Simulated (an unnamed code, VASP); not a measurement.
**Mg: VASP beside the unnamed code**

The input INCAR:

```
PREC     = Accurate       # precision mode
ENCUT    = 520            # plane-wave cutoff, eV
EDIFF    = 1E-6           # SCF threshold, eV
ISMEAR   = -1             # smearing method
SIGMA    = 0.05           # smearing width, eV
LREAL    = F              # projectors in reciprocal space
LASPH    = T              # aspherical terms in the spheres
NELM     = 60             # most SCF steps
ALGO     = Normal         # electronic algorithm
ISIF     = 2              # what is computed and relaxed
LWAVE    = F              # write WAVECAR
LCHARG   = T              # write CHGCAR
GGA      = CA             # functional
LELF     = T              # ELF
LVHAR    = T            
NBANDS   = 9              # bands
```

The input KPOINTS:

```
Automatic mesh
0
Gamma
  12 12 7
```

The input POSCAR:

```
Mg
1.0
    3.2092715325      0.0160463577      0.0160463577
   -1.5907392128      2.7712874960      0.0058733745
    0.0260516500      0.0260516500      5.2103300000
Mg
2
Direct
    0.3333333333      0.6666666667      0.2500000000
    0.6666666667      0.3333333333      0.7500000000
```

Input for the unnamed code:

```yaml
crystal:
  lattice:
    - [3.2092715325, 0.0160463577, 0.0160463577]
    - [-1.5907392128, 2.771287496, 0.0058733745]
    - [0.02605165, 0.02605165, 5.21033]
  atoms:
    - { symbol: Mg, position: [0.3333333333, 0.6666666667, 0.25] }
    - { symbol: Mg, position: [0.6666666667, 0.3333333333, 0.75] }
kpoints:
  mp_grid: { grid: [12, 12, 7] }
  band_path:
    path:
      - [0.0, 0.0, 0.0]
      - [0.0, -0.5, 0.0]
      - [0.0, 0.0, 0.5]
      - [0.0, 0.0, 0.0]
      - [-0.5, 0.0, 0.0]
      - [-0.5, 0.5, -0.5]
      - [0.0, 0.0, 0.0]
      - [-0.5, 0.0, -0.5]
      - [-0.5, 0.5, 0.0]
    npoints: 5
scf:
  occupations: { method: fermi_dirac, width: 0.05 }
hamiltonian:
  xc: lda
  pseudopotentials: { kind: all_electron, lapw: { basis_error: 0.001 } }
output:
  forces: true
  stress: true
  eigenvalues: true
```

Change from the starting cell: equal xy, yz and zx shear strains of +1 %.

Alike in both runs: task single point; functional LDA; k mesh 12 × 12 × 7; occupations fermi-dirac, width 0.05 eV; no spin polarisation.

|  | VASP | unnamed code |
| --- | --- | --- |
| version | VASP 6.6.1 | unnamed code |
| potentials or method | VASP PAW LDA potentials, release 64 (Mg), cutoff 520 eV | all-electron LAPW, scalar-relativistic |

|  | VASP | unnamed code | unnamed code less VASP |
| --- | --- | --- | --- |
| pressure (GPa) | -2.8 | -2.5 | +0.34 |
| traceless stress, the component that is largest in VASP (GPa) | -0.53 | -0.53 | 0.000 |
| rms of the force components (eV/Å) | 0.003 | 0.003 | -0.0001 |

LDA's correlation is that of Perdew and Zunger in VASP and of Perdew and Wang (1992) in the unnamed code. Atom by atom the forces differ by 0.000 eV/Å (rms over components). The unnamed code ran all-electron here, and VASP with PAW potentials.

Run times:

- unnamed code: 21 s of wall time on 1 thread of an Arm Neoverse V2, started by `dft run input.yaml --threads 1 --pin off --max-ram 3072MiB --backend cpu --events-out ev --progress --plain --runs-dir out`.

Each run was timed once on a host shared with other jobs, which can slow it. A run may also have computed things that aren't shown. The unnamed code was a development build. These times show the scale of the cost.
